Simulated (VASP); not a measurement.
# SnO2 (P4_2/mnm) in VASP: further runs

Runs on SnO2. Level: PBE+D3(BJ). Tasks: single point, relaxation of cell and atoms.

All numbers are computed with VASP 6.6.1; they aren't measurements. Logs are shortened: lines on timing, memory, paths and dates and some standing lists are left out, and cuts for length are marked.

### Step 1. The cell of the first run

The structure is tetragonal, space group P4_2/mnm (No. 136). The conventional cell has a = 4.794 Å, b = 4.794 Å, c = 3.230 Å, α = 90.00°, β = 90.00°, γ = 90.00°. Sn (site symmetry mmm) has 6 O at 2.08 Å within 2.7 Å. Within 2.7 Å of O (site symmetry m2m) lie 3 Sn at 2.08 Å and 1 O at 2.63 Å.

### Step 2. Single point, PBE+D3(BJ)

INCAR reads:

```
ALGO = Normal
EDIFF = 1E-6
ENCUT = 600
GGA = PE
GGA_COMPAT = F
ISIF = 2
ISMEAR = 0
IVDW = 12
LASPH = T
LCHARG = F
LREAL = F
LWAVE = F
NBANDS = 35
NELM = 120
PREC = Accurate
SIGMA = 0.02
```

KPOINTS reads:

```
k-points
0
Gamma
  6 6 8
```

POSCAR reads:

```
SnO2
1.0
    4.7936571337      0.0000000000      0.0000000000
    0.0000000000      4.7936571337      0.0000000000
    0.0000000000      0.0000000000      3.2297891305
Sn O
2 4
Direct
    0.0000000000      0.0000000000      0.0000000000
    0.5000000000      0.5000000000      0.5000000000
    0.3062337408      0.3062337408      0.0000000000
    0.6937662592      0.6937662592      0.0000000000
    0.1937662592      0.8062337408      0.5000000000
    0.8062337408      0.1937662592      0.5000000000
```

Potentials or basis: VASP PAW PBE potentials, release 64 (Sn_d, O).

Run with:

```bash
cat potpaw_PBE.64/Sn_d/POTCAR potpaw_PBE.64/O/POTCAR > POTCAR
mpirun -np 1 vasp_std > vasp.out
```

OUTCAR:

```text
EDIFF = 1E-6
   ENCUT = 600
   GGA = PE
   ISIF = 2
   ISMEAR = 0
   IVDW = 12
   LASPH = T
   LREAL = F
   NELM = 120
   PREC = Accurate
 IVDW          = 12

 ion  position               nearest neighbor table
   1  0.000  0.000  0.000-   3 2.08   4 2.08   5 2.08   6 2.08   5 2.08   6 2.08   2 3.75   2 3.75
                             2 3.75   2 3.75   2 3.75   2 3.75   2 3.75   2 3.75
   2  0.500  0.500  0.500-   5 2.08   6 2.08   3 2.08   4 2.08   3 2.08   4 2.08   1 3.75   1 3.75
                             1 3.75   1 3.75   1 3.75   1 3.75   1 3.75   1 3.75
   3  0.306  0.306  0.000-   1 2.08   2 2.08   2 2.08
   4  0.694  0.694  0.000-   1 2.08   2 2.08   2 2.08
   5  0.194  0.806  0.500-   2 2.08   1 2.08   1 2.08
   6  0.806  0.194  0.500-   2 2.08   1 2.08   1 2.08

  LATTYP: Found a simple tetragonal cell.
 ALAT       =     4.7936571337
 C/A-ratio  =     0.6737630666

  Lattice vectors:

 A1 = (   4.7936571337,   0.0000000000,   0.0000000000)
 A2 = (   0.0000000000,   4.7936571337,   0.0000000000)
 A3 = (   0.0000000000,   0.0000000000,   3.2297891305)

Analysis of symmetry for initial positions (statically):
=====================================================================
 Subroutine PRICEL returns:
 Original cell was already a primitive cell.

 Routine SETGRP: Setting up the symmetry group for a
 simple tetragonal supercell.

 Subroutine GETGRP returns: Found 16 space group operations
 (whereof  8 operations were pure point group operations)
 out of a pool of 16 trial point group operations.

The static configuration has the point symmetry D_2h.
 The point group associated with its full space group is D_4h.

Analysis of symmetry for dynamics (positions and initial velocities):
=====================================================================
 Subroutine PRICEL returns:
 Original cell was already a primitive cell.

 Routine SETGRP: Setting up the symmetry group for a
 simple tetragonal supercell.

 Subroutine GETGRP returns: Found 16 space group operations
 (whereof  8 operations were pure point group operations)
 out of a pool of 16 trial point group operations.

The dynamic configuration has the point symmetry D_2h.
 The point group associated with its full space group is D_4h.

 Subroutine INISYM returns: Found 16 space group operations
 (whereof  8 operations are pure point group operations),
 and found     1 'primitive' translations

----------------------------------------------------------------------------------------

                                     Primitive cell

  volume of cell :      74.2178

  direct lattice vectors                    reciprocal lattice vectors
     4.793657134  0.000000000  0.000000000     0.208608996  0.000000000  0.000000000
     0.000000000  4.793657134  0.000000000     0.000000000  0.208608996  0.000000000
     0.000000000  0.000000000  3.229789130     0.000000000  0.000000000  0.309617737

  length of vectors
     4.793657134  4.793657134  3.229789130     0.208608996  0.208608996  0.309617737

  position of ions in fractional coordinates (direct lattice)
     0.000000000  0.000000000  0.000000000
     0.500000000  0.500000000  0.500000000
     0.306233741  0.306233741  0.000000000
     0.693766259  0.693766259  0.000000000
     0.193766259  0.806233741  0.500000000
     0.806233741  0.193766259  0.500000000

  ion indices of the primitive-cell ions
   primitive index   ion index
                 1           1
                 2           2
                 3           3
                 4           4
                 5           5
                 6           6

----------------------------------------------------------------------------------------

 KPOINTS: k-points

Automatic generation of k-mesh.
 Grid dimensions read from file:
 generate k-points for:    6    6    8

 Generating k-lattice:

  Cartesian coordinates                     Fractional coordinates (reciprocal lattice)
     0.034768166  0.000000000  0.000000000     0.166666667  0.000000000  0.000000000
     0.000000000  0.034768166  0.000000000     0.000000000  0.166666667  0.000000000
     0.000000000  0.000000000  0.038702217     0.000000000  0.000000000  0.125000000

  Length of vectors
     0.034768166  0.034768166  0.038702217

  Shift w.r.t. Gamma in fractional coordinates (k-lattice)
     0.000000000  0.000000000  0.000000000

 Subroutine IBZKPT returns following result:
 ===========================================

 Found     50 irreducible k-points:

 Following reciprocal coordinates:
            Coordinates               Weight
  0.000000  0.000000  0.000000      1.000000
  0.166667  0.000000  0.000000      4.000000
  0.333333  0.000000  0.000000      4.000000
  0.500000  0.000000  0.000000      2.000000
  0.166667  0.166667  0.000000      4.000000
  0.333333  0.166667  0.000000      8.000000
[... 16 lines left out ...]
  0.333333  0.000000  0.250000      8.000000
  0.500000  0.000000  0.250000      4.000000
 [... further k-points ...]
   k-points           NKPTS =     50   k-points in BZ     NKDIM =     50   number of bands    NBANDS=     35
   number of dos      NEDOS =    301   number of ions     NIONS =      6
   total plane-waves  NPLWV =  44800
   dimension x,y,z NGX =    40 NGY =   40 NGZ =   28
   dimension x,y,z NGXF=    80 NGYF=   80 NGZF=   56
   ions per type =               2   4
   NGX,Y,Z   is equivalent  to a cutoff of  13.87, 13.87, 14.41 a.u.
   NGXF,Y,Z  is equivalent  to a cutoff of  27.74, 27.74, 28.82 a.u.
 SYSTEM =  unknown system
   PREC   = accura    normal or accurate (medium, high low for compatibility)
   ISTART =      0    job   : 0-new  1-cont  2-samecut
   ICHARG =      2    charge: 1-file 2-atom 10-const
   ISPIN  =      1    spin polarized calculation?
   LNONCOLLINEAR =      F non collinear calculations
   LSORBIT =      F    spin-orbit coupling
   LASPH  =      T    aspherical Exc in radial PAW
   ENCUT  =  600.0 eV  44.10 Ry    6.64 a.u.   9.57  9.57  6.45*2*pi/ulx,y,z
   NELM   =    120;   NELMIN=  2; NELMDL= -5     # of ELM steps
   EDIFF  = 0.1E-05   stopping-criterion for ELM
   LREAL  =      F    real-space projection
   EDIFFG = 0.1E-04   stopping-criterion for IOM
   NSW    =      0    number of steps for IOM
   IBRION =     -1    ionic relax: 0-MD 1-quasi-New 2-CG
   NFREE  =      0    steps in history (QN), initial steepest desc. (CG)
   ISIF   =      2    stress and relaxation
   ISYM   =      2    0-nonsym 1-usesym 2-fastsym
   POTIM  = 0.5000    time-step for ionic-motion
   TEBEG  =    0.0;   TEEND  =   0.0 temperature during run
   PSTRESS=    0.0 pullay stress
   NELECT =      52.0000    total number of electrons
   NUPDOWN=      -1.0000    fix difference up-down
   EMIN   =  10.00;   EMAX   =-10.00  energy-range for DOS
   EFERMI =   0.00;   METHOD = LEGACY
   ISMEAR =     0;   SIGMA  =   0.02  broadening in eV -4-tet -1-fermi 0-gaus
   EFERMI_NEDOS =   21; number of points for ismear=-14 and -15
   IALGO  =     38    algorithm
   IMIX   =      4    mixing-type and parameters
     AMIX     =   0.40;   BMIX     =  1.00
     AMIX_MAG =   1.60;   BMIX_MAG =  1.00
  volume/ion in A,a.u.               =      12.37        83.47
  Fermi-wavevector in a.u.,A,eV,Ry     =   1.454030  2.747718 28.765465  2.114202
  Thomas-Fermi vector in A             =   2.571228
   LORBIT       =      0    0 simple, 1 ext, 2 COOP (PROOUT), +10 PAW based schemes
   GGA     = PE    functional components
   LHFCALC =     F    Hartree Fock is set to
   AEXX    =    0.0000 exact exchange contribution
   IVDW    =    12    specifies the selected vdW correction
   LEPSILON=     F    determine dielectric tensor
   LRPA    =     F    only Hartree local field effects (RPA)
 non-spin polarized calculation
 Gauss-broadening in eV      SIGMA  =   0.02
  energy-cutoff  :      600.00
  volume of cell :       74.22
 maximum number of plane-waves:      2505
 NGX is ok and might be reduce to    40

 number of electron      52.0000004 magnetization

 Free energy of the ion-electron system (eV)
  ---------------------------------------------------
  ext. energy  EPLUGINS =         0.00000000
  ---------------------------------------------------
  free energy    TOTEN  =       -37.30336742 eV

  energy without entropy =      -37.30336742  energy(sigma->0) =      -37.30336742

 E-fermi :   5.7992     XC(G=0): -11.0654

 val. band max:        5.7198077459   @ k =   0.0000   0.0000   0.0000
 cond. band min:       6.5475610738   @ k =   0.0000   0.0000   0.0000
 fundamental gap:      0.8277533280
 Fermi energy:         5.7992224109

 k-point     1 :       0.0000    0.0000    0.0000
  band No.  band energies     occupation
      1     -15.3348      2.00000
      2     -14.6234      2.00000
      3     -14.4218      2.00000
      4     -14.3944      2.00000
      5     -14.3944      2.00000
      6     -14.3317      2.00000
[... 27 lines left out ...]
     34      17.4397      0.00000
     35      18.0795      0.00000

 k-point     2 :       0.1667    0.0000    0.0000
  band No.  band energies     occupation
      1     -15.2954      2.00000
      2     -14.6684      2.00000
      3     -14.4213      2.00000
      4     -14.3928      2.00000
      5     -14.3928      2.00000
      6     -14.3624      2.00000
[... 27 lines left out ...]
     34      17.5069      0.00000
     35      18.1026      0.00000

 k-point     3 :       0.3333    0.0000    0.0000
  band No.  band energies     occupation
      1     -15.1812      2.00000
      2     -14.8131      2.00000
      3     -14.4195      2.00000
      4     -14.4004      2.00000
      5     -14.3895      2.00000
      6     -14.3893      2.00000
[... 27 lines left out ...]
     34      17.7902      0.00000
     35      18.0705      0.00000

 k-point     4 :       0.5000    0.0000    0.0000
  band No.  band energies     occupation
      1     -15.0079      2.00000
      2     -15.0079      2.00000
      3     -14.4149      2.00000
      4     -14.4149      2.00000
      5     -14.3877      2.00000
      6     -14.3877      2.00000
[... 27 lines left out ...]
     34      17.9849      0.00000
     35      18.0167      0.00000

 k-point     5 :       0.1667    0.1667    0.0000
  band No.  band energies     occupation
      1     -15.2645      2.00000
      2     -14.7190      2.00000
      3     -14.4202      2.00000
      4     -14.3950      2.00000
      5     -14.3891      2.00000
      6     -14.3785      2.00000
[... 638 lines left out ...]
 k-point    22 :       0.1667    0.0000    0.2500
  band No.  band energies     occupation
      1     -15.0954      2.00000
      2     -14.8465      2.00000
      3     -14.7469      2.00000
      4     -14.4319      2.00000
      5     -14.3280      2.00000
      6     -14.3239      2.00000
[... 27 lines left out ...]
     34      17.4970      0.00000
     35      18.0321      0.00000

 k-point    23 :       0.3333    0.0000    0.2500
  band No.  band energies     occupation
      1     -15.0839      2.00000
      2     -14.9518      2.00000
      3     -14.6494      2.00000
      4     -14.4549      2.00000
      5     -14.3245      2.00000
      6     -14.3184      2.00000
[... 27 lines left out ...]
     34      17.7197      0.00000
     35      18.0377      0.00000

 k-point    24 :       0.5000    0.0000    0.2500
  band No.  band energies     occupation
      1     -15.0372      2.00000
      2     -15.0372      2.00000
      3     -14.5381      2.00000
      4     -14.5381      2.00000
      5     -14.3200      2.00000
      6     -14.3200      2.00000
[... 27 lines left out ...]
     34      17.8682      0.00000
     35      18.0906      0.00000

 [... further k-points ...]

------------------------ aborting loop because EDIFF is reached ----------------------------------------

 Edisp (eV)   -1.28953

 E8    (eV) :    -0.5184

  FORCE on cell =-STRESS in cart. coord.  units (eV):
  Direction    XX          YY          ZZ          XY          YZ          ZX
  --------------------------------------------------------------------------------------
  -------------------------------------------------------------------------------------
  Total       0.17578     0.17578     0.30997     0.00000     0.00000     0.00000
  in kB       3.79465     3.79465     6.69148     0.00000     0.00000     0.00000
  external pressure =        4.76 kB  Pullay stress =        0.00 kB

 VOLUME and BASIS-vectors are now :
 -----------------------------------------------------------------------------
  energy-cutoff  :      600.00
  volume of cell :       74.22
      direct lattice vectors                 reciprocal lattice vectors
     4.793657134  0.000000000  0.000000000     0.208608996  0.000000000  0.000000000
     0.000000000  4.793657134  0.000000000     0.000000000  0.208608996  0.000000000
     0.000000000  0.000000000  3.229789130     0.000000000  0.000000000  0.309617737

 POSITION                                       TOTAL-FORCE (eV/Angst)
 -----------------------------------------------------------------------------------
      0.00000      0.00000      0.00000        -0.000000      0.000000     -0.000000
      2.39683      2.39683      1.61489        -0.000000      0.000000     -0.000000
      1.46798      1.46798      0.00000        -0.012754     -0.012754      0.000000
      3.32568      3.32568      0.00000         0.012754      0.012754     -0.000000
      0.92885      3.86481      1.61489         0.012754     -0.012754      0.000000
      3.86481      0.92885      1.61489        -0.012754      0.012754     -0.000000
 -----------------------------------------------------------------------------------
    total drift:                                0.000000     -0.000000     -0.000000

  FREE ENERGIE OF THE ION-ELECTRON SYSTEM (eV)
  ---------------------------------------------------
  free  energy   TOTEN  =       -38.5929014121 eV

  energy  without entropy=      -38.5929014121  energy(sigma->0) =      -38.59290141
```

Wall time 2.2 min (1 thread of Oxide Virtual Turin-like, shared host); peak memory 0.25 GiB.

Results:

```
Free energy                : -38.5929 eV
Pressure                   : 0.5 GPa
Largest force              : 0.018 eV/Å
Band gap on the k mesh     : 0.83 eV
Dispersion energy per atom : -0.215 eV
```

Forces on the atoms (eV/Å):
```
Sn   0.000  0.000  0.000
Sn   0.000  0.000  0.000
O   -0.013 -0.013  0.000
O    0.013  0.013  0.000
O    0.013 -0.013  0.000
O   -0.013  0.013  0.000
```

Stress tensor (GPa, compression positive):
```
0.38 0.00 0.00
0.00 0.38 0.00
0.00 0.00 0.67
```

Caveat: spin-orbit coupling is left out, which moves the levels of the heavy elements.

### Step 3. Relaxation of cell and atoms, PBE+D3(BJ)

This run uses another cell than the first one, of 12.17 Å³/atom.

INCAR reads:

```
SYSTEM = SnO2
ALGO = Normal
EDIFF = 1E-7
EDIFFG = -0.002
ENCUT = 600
GGA = PE
GGA_COMPAT = .False.
IBRION = 2
ISIF = 3
ISMEAR = 0
IVDW = 12
LASPH = .True.
LCHARG = .False.
LREAL = .False.
LWAVE = .False.
NELM = 120
NELMIN = 4
NSW = 100
PREC = Accurate
SIGMA = 0.02
```

KPOINTS reads:

```
k-points
0
Gamma
  6 6 8
  0 0 0
```

POSCAR reads:

```
SnO2
1.0
    4.7700000000      0.0000000000      0.0000000000
    0.0000000000      4.7700000000      0.0000000000
    0.0000000000      0.0000000000      3.2100000000
Sn O
2 4
Direct
    0.0000000000      0.0000000000      0.0000000000
    0.5000000000      0.5000000000      0.5000000000
    0.3070000000      0.3070000000      0.0000000000
    0.6930000000      0.6930000000      0.0000000000
    0.1930000000      0.8070000000      0.5000000000
    0.8070000000      0.1930000000      0.5000000000
```

Potentials or basis: VASP PAW PBE potentials, release 64 (Sn_d, O).

Run with:

```bash
cat potpaw_PBE.64/Sn_d/POTCAR potpaw_PBE.64/O/POTCAR > POTCAR
mpirun -np 1 vasp_std > vasp.out
```

Wall time 12 min (1 thread of Oxide Virtual Turin-like, shared host); peak memory 0.26 GiB.

It converged, with:

```yaml
Free_energy: -38.5904 eV
Relaxed_volume: 12.40 Å³/atom
Relaxed_cell: a = 4.796 Å, b = 4.796 Å, c = 3.234 Å, α = 90.00°, β = 90.00°, γ = 90.00°
Space_group_after_relaxing_to_0.1_Å: P4_2/mnm (No. 136)
Energy_gained_by_relaxing: 3.1 meV/atom
Ionic_steps: 8
Pressure_after_relaxing: 0.0 GPa
Band_gap_on_the_k_mesh: 0.80 eV
Dispersion_energy_per_atom: -0.214 eV
```

Step by step:
| step | energy change (eV) | largest force (eV/Å) | pressure (GPa) | volume (Å³) |
| --- | --- | --- | --- | --- |
| 1 | 0.0000 | 0.1952 | 3.89 | 73.04 |
| 2 | 0.0103 | 0.1592 | -4.50 | 76.21 |
| 3 | -0.0186 | 0.0255 | -0.05 | 74.42 |
| 4 | -0.0186 | 0.0288 | 0.03 | 74.39 |
| 5 | -0.0187 | 0.0070 | 0.06 | 74.37 |
| 6 | -0.0187 | 0.0017 | 0.08 | 74.36 |
| 7 | -0.0187 | 0.0036 | -0.08 | 74.42 |
| 8 | -0.0187 | 0.0006 | 0.01 | 74.39 |

Final structure:
```cif
data_structure
_symmetry_space_group_name_H-M 'P 1'
_symmetry_Int_Tables_number 1
_cell_length_a 4.7959
_cell_length_b 4.7959
_cell_length_c 3.2342
_cell_angle_alpha 90.000
_cell_angle_beta 90.000
_cell_angle_gamma 90.000
_cell_volume 74.39
loop_
_atom_site_label
_atom_site_type_symbol
_atom_site_fract_x
_atom_site_fract_y
_atom_site_fract_z
_atom_site_occupancy
Sn1 Sn 0.00000 0.00000 0.00000 1
Sn2 Sn 0.50000 0.50000 0.50000 1
O1 O 0.30618 0.30618 0.00000 1
O2 O 0.69382 0.69382 0.00000 1
O3 O 0.19382 0.80618 0.50000 1
O4 O 0.80618 0.19382 0.50000 1
```

Levels at points of the mesh, in eV from the valence-band top:
```csv
k point,band 23,band 24,band 25,band 26,band 27,band 28,band 29,band 30
"(0.00, 0.00, 0.00)",-1.26,-0.75,-0.75,0.00,0.80,5.79,6.10,6.10
"(0.50, 0.00, 0.00)",-1.21,-1.21,-0.61,-0.61,4.02,4.02,6.86,6.86
"(0.50, 0.50, 0.00)",-1.34,-1.34,-0.86,-0.86,4.41,4.41,7.23,7.23
"(0.00, 0.00, 0.50)",-1.57,-1.57,-1.20,-1.20,5.73,5.73,9.48,9.48
"(0.50, 0.00, 0.50)",-1.04,-1.04,-0.73,-0.73,6.00,6.00,7.75,7.75
"(0.50, 0.50, 0.50)",-0.92,-0.92,-0.79,-0.79,4.47,4.47,8.71,8.71
```

Caveat: semilocal functionals underestimate gaps, and a narrow one can read as zero; spin-orbit coupling is left out, which moves the levels of the heavy elements.
